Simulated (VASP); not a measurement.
# Rh (P-3m1) in VASP: further runs

The runs below take Rh through single point, with PBEsol.

Program: VASP 6.6.1. These are calculated values, not measurements. Logs are shortened: lines on timing, memory, paths and dates and some standing lists are left out, and cuts for length are marked.

### 1 The cell of the first run

The structure is trigonal, space group P-3m1 (No. 164). The conventional cell has a = 2.731 Å, b = 2.731 Å, c = 4.428 Å, α = 90.00°, β = 90.00°, γ = 120.00°. Within 3.3 Å of Rh (site symmetry 3m) lie 12 Rh at 2.48 to 2.97 Å.

### 2 Single point, PBEsol (atom 1 (Rh) moved by (+0.000, -0.300) A along y and z)

INCAR reads:

```
SYSTEM = Rh
ALGO = Fast
EDIFF = 1E-6
ENCUT = 520
GGA = PS
ISIF = 2
ISMEAR = 0
LASPH = .True.
LCHARG = .False.
LREAL = .False.
LWAVE = .False.
NBANDS = 22
NELM = 60
PREC = Accurate
SIGMA = 0.15
```

KPOINTS reads:

```
k-points
0
Gamma
  18 18 12
  0 0 0
```

POSCAR reads:

```
Rh
1.0
    2.7309790422      0.0000000000      0.0000000000
   -1.3654895211      2.3650972278      0.0000000000
    0.0000000000      0.0000000000      4.4284890000
Rh
2
Direct
    0.6666666667      0.3333333333      0.6822568036
    0.3333333333      0.6666666667      0.2500000000
```

Potentials or basis: VASP PAW PBE potentials, release 64 (Rh_pv).

Launch:

```
cat potpaw_PBE.64/Rh_pv/POTCAR > POTCAR
mpirun -np 1 vasp_std > vasp.out
```

OUTCAR:

```text
SYSTEM = Rh
   EDIFF = 1E-6
   ENCUT = 520
   GGA = PS
   ISIF = 2
   ISMEAR = 0
   LASPH = .True.
   LREAL = .False.
   NELM = 60
   PREC = Accurate

 ion  position               nearest neighbor table
   1  0.667  0.333  0.682-   2 2.48   2 2.48   2 2.48   2 2.97   2 2.97   2 2.97
   2  0.333  0.667  0.250-   1 2.48   1 2.48   1 2.48   1 2.97   1 2.97   1 2.97

  LATTYP: Found a hexagonal cell.
 ALAT       =     2.7309790422
 C/A-ratio  =     1.6215756077

  Lattice vectors:

 A1 = (   2.7309790422,   0.0000000000,   0.0000000000)
 A2 = (  -1.3654895211,   2.3650972278,   0.0000000000)
 A3 = (   0.0000000000,   0.0000000000,   4.4284890000)

Analysis of symmetry for initial positions (statically):
=====================================================================
 Subroutine PRICEL returns:
 Original cell was already a primitive cell.

 Routine SETGRP: Setting up the symmetry group for a
 hexagonal supercell.

 Subroutine GETGRP returns: Found 12 space group operations
 (whereof  6 operations were pure point group operations)
 out of a pool of 24 trial point group operations.

The static configuration has the point symmetry C_3v.
 The point group associated with its full space group is D_3d.

Analysis of symmetry for dynamics (positions and initial velocities):
=====================================================================
 Subroutine PRICEL returns:
 Original cell was already a primitive cell.

 Routine SETGRP: Setting up the symmetry group for a
 hexagonal supercell.

 Subroutine GETGRP returns: Found 12 space group operations
 (whereof  6 operations were pure point group operations)
 out of a pool of 24 trial point group operations.

The dynamic configuration has the point symmetry C_3v.
 The point group associated with its full space group is D_3d.

 Subroutine INISYM returns: Found 12 space group operations
 (whereof  6 operations are pure point group operations),
 and found     1 'primitive' translations

----------------------------------------------------------------------------------------

                                     Primitive cell

  volume of cell :      28.6037

  direct lattice vectors                    reciprocal lattice vectors
     2.730979042  0.000000000  0.000000000     0.366169049  0.211407799  0.000000000
    -1.365489521  2.365097228  0.000000000     0.000000000  0.422815599  0.000000000
     0.000000000  0.000000000  4.428489000     0.000000000  0.000000000  0.225810655

  length of vectors
     2.730979042  2.730979042  4.428489000     0.422815599  0.422815599  0.225810655

  position of ions in fractional coordinates (direct lattice)
     0.666666667  0.333333333  0.682256804
     0.333333333  0.666666667  0.250000000

  ion indices of the primitive-cell ions
   primitive index   ion index
                 1           1
                 2           2

----------------------------------------------------------------------------------------

 KPOINTS: k-points

Automatic generation of k-mesh.
 Grid dimensions read from file:
 generate k-points for:   18   18   12

 Generating k-lattice:

  Cartesian coordinates                     Fractional coordinates (reciprocal lattice)
     0.020342725  0.011744878  0.000000000     0.055555556  0.000000000  0.000000000
     0.000000000  0.023489755  0.000000000     0.000000000  0.055555556  0.000000000
     0.000000000  0.000000000  0.018817555     0.000000000  0.000000000  0.083333333

  Length of vectors
     0.023489755  0.023489755  0.018817555

  Shift w.r.t. Gamma in fractional coordinates (k-lattice)
     0.000000000  0.000000000  0.000000000

 Subroutine IBZKPT returns following result:
 ===========================================

 Found    394 irreducible k-points:

 Following reciprocal coordinates:
            Coordinates               Weight
  0.000000  0.000000  0.000000      1.000000
  0.055556  0.000000  0.000000      6.000000
  0.111111  0.000000  0.000000      6.000000
  0.166667  0.000000  0.000000      6.000000
  0.222222 -0.000000  0.000000      6.000000
  0.277778  0.000000  0.000000      6.000000
[... 16 lines left out ...]
  0.333333  0.111111  0.000000     12.000000
  0.388889  0.111111  0.000000     12.000000
 [... further k-points ...]
   k-points           NKPTS =    394   k-points in BZ     NKDIM =    394   number of bands    NBANDS=     22
   number of dos      NEDOS =    301   number of ions     NIONS =      2
   total plane-waves  NPLWV =  14400
   dimension x,y,z NGX =    20 NGY =   20 NGZ =   36
   dimension x,y,z NGXF=    40 NGYF=   40 NGZF=   72
   ions per type =               2
   NGX,Y,Z   is equivalent  to a cutoff of  12.17, 12.17, 13.51 a.u.
   NGXF,Y,Z  is equivalent  to a cutoff of  24.35, 24.35, 27.03 a.u.
 SYSTEM =  Rh
   PREC   = accura    normal or accurate (medium, high low for compatibility)
   ISTART =      0    job   : 0-new  1-cont  2-samecut
   ICHARG =      2    charge: 1-file 2-atom 10-const
   ISPIN  =      1    spin polarized calculation?
   LNONCOLLINEAR =      F non collinear calculations
   LSORBIT =      F    spin-orbit coupling
   LASPH  =      T    aspherical Exc in radial PAW
   ENCUT  =  520.0 eV  38.22 Ry    6.18 a.u.   5.08  5.08  8.23*2*pi/ulx,y,z
   NELM   =     60;   NELMIN=  2; NELMDL= -5     # of ELM steps
   EDIFF  = 0.1E-05   stopping-criterion for ELM
   LREAL  =      F    real-space projection
[... 7 lines left out ...]
   TEBEG  =    0.0;   TEEND  =   0.0 temperature during run
   PSTRESS=    0.0 pullay stress
   NELECT =      30.0000    total number of electrons
   NUPDOWN=      -1.0000    fix difference up-down
   EMIN   =  10.00;   EMAX   =-10.00  energy-range for DOS
   EFERMI =   0.00;   METHOD = LEGACY
   ISMEAR =     0;   SIGMA  =   0.15  broadening in eV -4-tet -1-fermi 0-gaus
   EFERMI_NEDOS =   21; number of points for ismear=-14 and -15
   IALGO  =     68    algorithm
   IMIX   =      4    mixing-type and parameters
     AMIX     =   0.40;   BMIX     =  1.00
     AMIX_MAG =   1.60;   BMIX_MAG =  1.00
  volume/ion in A,a.u.               =      14.30        96.51
  Fermi-wavevector in a.u.,A,eV,Ry     =   1.663314  3.143208 37.642066  2.766614
  Thomas-Fermi vector in A             =   2.750053
   LORBIT       =      0    0 simple, 1 ext, 2 COOP (PROOUT), +10 PAW based schemes
   GGA     = PS    functional components
   LHFCALC =     F    Hartree Fock is set to
   AEXX    =    0.0000 exact exchange contribution
   IVDW    =     0    specifies the selected vdW correction
   LEPSILON=     F    determine dielectric tensor
   LRPA    =     F    only Hartree local field effects (RPA)
 non-spin polarized calculation
 RMM-DIIS sequential band-by-band and
 Gauss-broadening in eV      SIGMA  =   0.15
  energy-cutoff  :      520.00
  volume of cell :       28.60
 maximum number of plane-waves:       785
   NGX = 11   NGY = 11   NGZ = 17

 number of electron      30.0000009 magnetization

 Free energy of the ion-electron system (eV)
  ---------------------------------------------------
  ext. energy  EPLUGINS =         0.00000000
  ---------------------------------------------------
  free energy    TOTEN  =       -15.74152677 eV

  energy without entropy =      -15.70688362  energy(sigma->0) =      -15.72420519

 E-fermi :  11.2329     XC(G=0): -13.9109

 val. band max:       11.2225359715   @ k =   0.2222   0.1111   0.4167
 cond. band min:      11.2331634355   @ k =   0.0000   0.0000   0.1667
 fundamental gap:      0.0106274641
 Fermi energy:        11.2329059678

 k-point     1 :       0.0000    0.0000    0.0000
  band No.  band energies     occupation
      1     -36.0474      2.00000
      2     -35.3559      2.00000
      3     -35.3559      2.00000
      4     -35.2037      2.00000
      5     -35.1891      2.00000
      6     -35.1891      2.00000
[... 14 lines left out ...]
     21      29.8238      0.00000
     22      30.4116      0.00000

 k-point     2 :       0.0556    0.0000    0.0000
  band No.  band energies     occupation
      1     -36.0415      2.00000
      2     -35.3774      2.00000
      3     -35.3612      2.00000
      4     -35.2039      2.00000
      5     -35.1994      2.00000
      6     -35.1908      2.00000
[... 14 lines left out ...]
     21      29.9121      0.00000
     22      30.3934      0.00000

 k-point     3 :       0.1111    0.0000    0.0000
  band No.  band energies     occupation
      1     -36.0243      2.00000
      2     -35.4335      2.00000
      3     -35.3765      2.00000
      4     -35.2431      2.00000
      5     -35.1962      2.00000
      6     -35.1960      2.00000
[... 14 lines left out ...]
     21      29.7029      0.00000
     22      30.4885      0.00000

 k-point     4 :       0.1667    0.0000    0.0000
  band No.  band energies     occupation
      1     -35.9981      2.00000
      2     -35.5109      2.00000
      3     -35.3993      2.00000
      4     -35.3019      2.00000
      5     -35.2044      2.00000
      6     -35.2002      2.00000
[... 14 lines left out ...]
     21      29.2730      0.00000
     22      30.0319      0.00000

 k-point     5 :       0.2222   -0.0000    0.0000
  band No.  band energies     occupation
      1     -35.9669      2.00000
      2     -35.5995      2.00000
      3     -35.4265      2.00000
      4     -35.3691      2.00000
      5     -35.2154      2.00000
      6     -35.2141      2.00000
[... 417 lines left out ...]
 k-point    22 :       0.2778    0.1111    0.0000
  band No.  band energies     occupation
      1     -35.9056      2.00000
      2     -35.7617      2.00000
      3     -35.5616      2.00000
      4     -35.4279      2.00000
      5     -35.2836      2.00000
      6     -35.2587      2.00000
[... 14 lines left out ...]
     21      24.2808      0.00000
     22      27.2008      0.00000

 k-point    23 :       0.3333    0.1111    0.0000
  band No.  band energies     occupation
      1     -35.8964      2.00000
      2     -35.8211      2.00000
      3     -35.5722      2.00000
      4     -35.4572      2.00000
      5     -35.3081      2.00000
      6     -35.2766      2.00000
[... 14 lines left out ...]
     21      23.4245      0.00000
     22      26.1699      0.00000

 k-point    24 :       0.3889    0.1111    0.0000
  band No.  band energies     occupation
      1     -35.8965      2.00000
      2     -35.8585      2.00000
      3     -35.5717      2.00000
      4     -35.4731      2.00000
      5     -35.3298      2.00000
      6     -35.2879      2.00000
[... 14 lines left out ...]
     21      22.8695      0.00000
     22      24.8874      0.00000

 [... further k-points ...]

------------------------ aborting loop because EDIFF is reached ----------------------------------------

  FORCE on cell =-STRESS in cart. coord.  units (eV):
  Direction    XX          YY          ZZ          XY          YZ          ZX
  --------------------------------------------------------------------------------------
  -------------------------------------------------------------------------------------
  Total       -0.6536203     -0.6536203      0.6651597      0.0000000      0.0000000      0.0000000
  in kB      -36.6111319    -36.6111319     37.2574911      0.0000000      0.0000000      0.0000000
  external PRESSURE =     -11.9882575 kB  Pullay stress =       0.0000000 kB

 VOLUME and BASIS-vectors are now :
 -----------------------------------------------------------------------------
  energy-cutoff  :      520.00
  volume of cell :       28.60
      direct lattice vectors                 reciprocal lattice vectors
     2.730979042  0.000000000  0.000000000     0.366169049  0.211407799  0.000000000
    -1.365489521  2.365097228  0.000000000     0.000000000  0.422815599  0.000000000
     0.000000000  0.000000000  4.428489000     0.000000000  0.000000000  0.225810655

 POSITION                                       TOTAL-FORCE (eV/Angst)
 -----------------------------------------------------------------------------------
      1.36549      0.78837      3.02137         0.000000      0.000000      2.887169
     -0.00000      1.57673      1.10712         0.000000      0.000000     -2.887169
 -----------------------------------------------------------------------------------
    total drift:                               -0.000000      0.000000      0.000019

  FREE ENERGIE OF THE ION-ELECTRON SYSTEM (eV)
  ---------------------------------------------------
  free  energy   TOTEN  =       -15.7415267672 eV

  energy  without entropy=      -15.7068836208  energy(sigma->0) =      -15.72420519
```

Run time: 2.3 min. Hardware: 1 thread of AMD EPYC 7R13 (Zen 3), shared host; peak memory 0.25 GiB.

What came out:

```yaml
Free_energy: -15.7415 eV
Pressure: -1.2 GPa
Largest_force: 2.887 eV/Å
Band_gap_on_the_k_mesh: zero (bands 15 and 16 overlap by 1.89 eV)
```

Forces on the atoms (eV/Å):
```
Rh   0.000  0.000  2.887
Rh   0.000  0.000 -2.887
```

Stress tensor (GPa, compression positive):
```
-3.66  0.00  0.00
 0.00 -3.66  0.00
 0.00  0.00  3.73
```

Caveat: the cell differs from its parent crystal (atom 1 (Rh) moved by (+0.000, -0.300) A along y and z); the stress differs along the axes, from -4 to 4 GPa; the PAW data sets were made with another functional, which shifts forces and pressure a little.

### 3 Single point, PBEsol (atom 1 (Rh) moved by (+0.000, -0.150) A along y and z)

INCAR reads:

```
ALGO     = Fast           # electronic algorithm
EDIFF    = 1E-7           # SCF threshold, eV
ENCUT    = 520            # plane-wave cutoff, eV
GGA      = PS             # functional
ISIF     = 2              # what is computed and relaxed
ISMEAR   = 0              # smearing method
LASPH    = True           # aspherical terms in the spheres
LCHARG   = False          # write CHGCAR
LREAL    = False          # projectors in reciprocal space
LWAVE    = False          # write WAVECAR
NBANDS   = 22             # bands
NELM     = 60             # most SCF steps
PREC     = Accurate       # precision mode
SIGMA    = 0.15           # smearing width, eV
```

KPOINTS reads:

```
k-points
0
Gamma
  18 18 12
```

POSCAR: that of step 2 with these lines changed.

```diff
@@ -8,3 +8,3 @@
 Direct
-    0.6666666667      0.3333333333      0.6822568036
+    0.6666666667      0.3333333333      0.7161284018
     0.3333333333      0.6666666667      0.2500000000
```

Potentials or basis: VASP PAW PBE potentials, release 64 (Rh_pv).

Launch:

```
cat potpaw_PBE.64/Rh_pv/POTCAR > POTCAR
mpirun -np 1 vasp_std > vasp.out
```

Run time: 3.1 min. Hardware: 1 thread of AMD EPYC 7R13 (Zen 3), shared host; peak memory 0.25 GiB.

Results (log left out):

| Property | Result |
| --- | --- |
| Free energy | -16.0494 eV |
| Pressure | -10.7 GPa |
| Largest force | 1.314 eV/Å |
| Band gap on the k mesh | zero (bands 15 and 16 overlap by 2.15 eV) |

Forces in eV/Å, atoms in the order of the input:
```
Rh   0.000  0.000  1.314
Rh   0.000  0.000 -1.314
```

Stress tensor (GPa, compression positive):
```
-10.93   0.00   0.00
  0.00 -10.93   0.00
  0.00   0.00 -10.10
```

Levels at points of the mesh, in eV from the Fermi level:
```tsv
k point	band 12	band 13	band 14	band 15	band 16	band 17	band 18	band 19
(0.00, 0.00, 0.00)	-2.60	-2.60	-1.70	-1.70	0.16	0.16	0.74	7.90
(0.50, 0.00, 0.00)	-2.12	-2.07	0.36	0.52	0.74	2.86	4.90	9.38
(0.00, 0.00, 0.50)	-3.06	-3.06	-2.67	-0.66	-0.66	-0.17	-0.17	13.31
(0.50, 0.00, 0.50)	-1.10	-0.42	-0.24	0.47	0.62	2.23	2.87	8.46
```

Caveat: the cell differs from its parent crystal (atom 1 (Rh) moved by (+0.000, -0.150) A along y and z); the cell stands under tension; the PAW data sets were made with another functional, which shifts forces and pressure a little.
